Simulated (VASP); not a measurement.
Set up this calculation in VASP 6.6.1, as the native input.

```yaml
Task: single point
Functional: r2SCAN
Potentials_or_basis: VASP PAW PBE potentials, release 64 (Al, Cu)
Cutoff: 520 eV
k_mesh: 14 × 14 × 14
Occupations: gaussian, width 0.15 eV
Spin: no spin polarisation
Dipole_correction: no
Further_INCAR_settings: ALGO = Normal; EDIFF = 1e-06; NBANDS = 26
```

Crystal: AlCu3.

```
Al Cu
1.0
     0.00000    2.89067    2.89067
     2.89067    0.00000    2.89067
     2.89067    2.89067    0.00000
Al Cu
1 3
Direct
  0.00000 0.00000 0.00000
  0.50000 0.50000 0.50000
  0.22405 0.27595 0.22405
  0.77595 0.72405 0.77595
```

This cell differs from its parent crystal: atoms displaced along a vibrational mode.

One way to write it, as run:

POSCAR

```
AlCu3
1.0
    0.0000000000      2.8906715113      2.8906715113
    2.8906715113      0.0000000000      2.8906715113
    2.8906715113      2.8906715113      0.0000000000
Al Cu
1 3
Direct
    0.0000000000      0.0000000000      0.0000000000
    0.5000000000      0.5000000000      0.5000000000
    0.2240544715      0.2759455285      0.2240544715
    0.7759455285      0.7240544715      0.7759455285
```

INCAR.step1

```
SYSTEM = AlCu3
ALGO     = Normal         ! electronic algorithm
EDIFF    = 1E-4           ! SCF threshold, eV
ENCUT    = 520            ! plane-wave cutoff, eV
GGA      = PE             ! functional
ISMEAR   = 0              ! smearing method
LASPH    = .TRUE.         ! aspherical terms in the spheres
LCHARG   = .FALSE.        ! write CHGCAR
LREAL    = .FALSE.        ! projectors in reciprocal space
LWAVE    = .TRUE.         ! write WAVECAR
NBANDS   = 26             ! bands
NELM     = 80             ! most SCF steps
PREC     = Accurate       ! precision mode
SIGMA    = 0.15           ! smearing width, eV
```

INCAR.step2

```
SYSTEM = AlCu3
ALGO     = Normal         ! electronic algorithm
EDIFF    = 1E-6           ! SCF threshold, eV
ENCUT    = 520            ! plane-wave cutoff, eV
ISIF     = 2              ! what is computed and relaxed
ISMEAR   = 0              ! smearing method
ISTART   = 1            
LASPH    = .TRUE.         ! aspherical terms in the spheres
LCHARG   = .FALSE.        ! write CHGCAR
LMIXTAU  = .TRUE.       
LREAL    = .FALSE.        ! projectors in reciprocal space
LWAVE    = .FALSE.        ! write WAVECAR
METAGGA  = R2SCAN         ! meta-GGA
NBANDS   = 26             ! bands
NELM     = 80             ! most SCF steps
PREC     = Accurate       ! precision mode
SIGMA    = 0.15           ! smearing width, eV
```

KPOINTS

```
k-points
0
G
  14 14 14
  0 0 0
```

Potentials or basis: VASP PAW PBE potentials, release 64 (Al, Cu).

Run with:

```console
$ cat potpaw_PBE.64/Al/POTCAR potpaw_PBE.64/Cu/POTCAR > POTCAR
$ cp INCAR.step1 INCAR
$ mpirun -np 1 vasp_std > vasp.out
$ cp INCAR.step2 INCAR
$ mpirun -np 1 vasp_std > vasp.out
```

It gave:

The pressure is 2.4 GPa, the largest force is 1.069 eV/Å and the band gap on the k mesh is zero (bands 18 and 19 overlap by 6.08 eV).

Caveat: the cell differs from its parent crystal (atoms displaced along a vibrational mode); the PAW data sets were made with another functional, which shifts forces and pressure a little.

It took 18 min on 1 thread of Intel(R) Xeon(R) 6975P-C (Granite Rapids), with other jobs on the host, peak memory 0.52 GiB.
